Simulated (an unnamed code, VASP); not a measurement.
**Si3N: VASP beside the unnamed code**

```
CELL_PARAMETERS angstrom
3.83334 0.00000 0.00000
0.00000 5.42117 0.00000
0.00000 0.00000 22.48776
ATOMIC_POSITIONS crystal
Si 0.50000 0.00000 0.17787
Si 0.00000 0.25000 0.17787
Si 0.00000 0.50388 0.26087
Si 0.50000 0.74612 0.26087
Si 0.50000 0.00860 0.34186
Si 0.00000 0.24140 0.34186
N 0.50000 0.34194 0.47972
N 0.50000 0.34194 0.52863
```

Alike in both runs: task single point; functional PBE; dispersion D3(BJ); k mesh 7 × 5 × 1; occupations gaussian, width 0.05 eV; no spin polarisation.

|  | VASP | unnamed code |
| --- | --- | --- |
| version | VASP 6.6.1 | unnamed code |
| potentials or method | VASP PAW PBE potentials, release 64 (Si, N_h) | scalar-relativistic, plane waves, PAW |
| plane-wave cutoff (eV) | 1000 | 420 |
| valence electrons in the cell | 34 | 34 |

The unnamed code gave:

```
gap on the k mesh at the Fermi level (eV) : none
rms of the force components (eV/Å)        : 0.197
```

Problem. What did VASP give for the same quantities?

Solution. gap on the k mesh at the Fermi level (eV): none; rms of the force components (eV/Å): 0.211.

Atom by atom the forces differ by 0.023 eV/Å (rms over components). A gap of «none» marks a metal or a gap that the smearing closes.

Run times:

|  | VASP | unnamed code |
| --- | --- | --- |
| wall time | not given | 13 s |
| run on | 1 core | 1 thread |
| processor | AMD EPYC 7R43 (Zen 3) | Arm Neoverse V2 |
| launch command | `mpirun -np 1 vasp_std > vasp.out` | `dft run input.yaml --threads 1 --pin off --max-ram 3072MiB --backend cpu --events-out ev --progress --plain --runs-dir out` |

Each run was timed once on a host shared with other jobs, which can slow it. A time includes anything else that the run computed. The unnamed code was a development build.
